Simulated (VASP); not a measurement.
NiSb: single point with PBE

Crystal: NiSb.

```
Ni Sb
1.0
     0.00000    2.63374    2.63374
     2.63374    0.00000    2.63374
     2.63374    2.63374    0.00000
Ni Sb
1 1
Direct
  0.50000 0.50000 0.50000
  0.00000 0.00000 0.00000
```

- Program: VASP 6.6.1
- Task: single point
- Functional: PBE
- Potentials or basis: VASP PAW PBE potentials, release 64 (Ni, Sb)
- Cutoff: 520 eV
- k mesh: 12 × 12 × 12
- Occupations: gaussian, width 0.05 eV
- Spin: collinear spin, ferromagnetic start
- Starting moments: [0.5, 0.0] μB

```
Pressure                                              : -0.1 GPa
Net moment                                            : 0.00 μB per cell
Valence electrons inside the program's atomic spheres : Ni 9.28; Sb 2.41
```

Levels at points of the mesh, in eV from the Fermi level:
Spin up:
| k point | band 4 | band 5 | band 6 | band 7 | band 8 | band 9 | band 10 | band 11 |
| --- | --- | --- | --- | --- | --- | --- | --- | --- |
| (0.00, 0.00, 0.00) | -1.78 | -1.73 | -1.73 | 2.26 | 2.26 | 2.26 | 7.26 | 9.03 |
| (0.50, 0.00, 0.00) | -2.80 | -1.40 | -1.40 | -1.16 | 3.71 | 3.71 | 5.29 | 5.75 |
| (0.50, 0.50, 0.00) | -1.54 | -1.25 | -1.25 | -1.20 | -1.20 | -0.81 | 1.77 | 5.51 |
Spin down:
```tsv
k point	band 4	band 5	band 6	band 7	band 8	band 9	band 10	band 11
(0.00, 0.00, 0.00)	-1.78	-1.73	-1.73	2.26	2.26	2.26	7.26	9.03
(0.50, 0.00, 0.00)	-2.80	-1.40	-1.40	-1.16	3.71	3.71	5.29	5.75
(0.50, 0.50, 0.00)	-1.54	-1.25	-1.25	-1.20	-1.20	-0.81	1.77	5.51
```

Wall time 60 s on 1 thread of AMD EPYC 9R45 96-Core Processor (Zen 5), on a shared host, peak memory 0.19 GiB.

Caveat: spin-orbit coupling is left out, which moves the levels of the heavy elements.
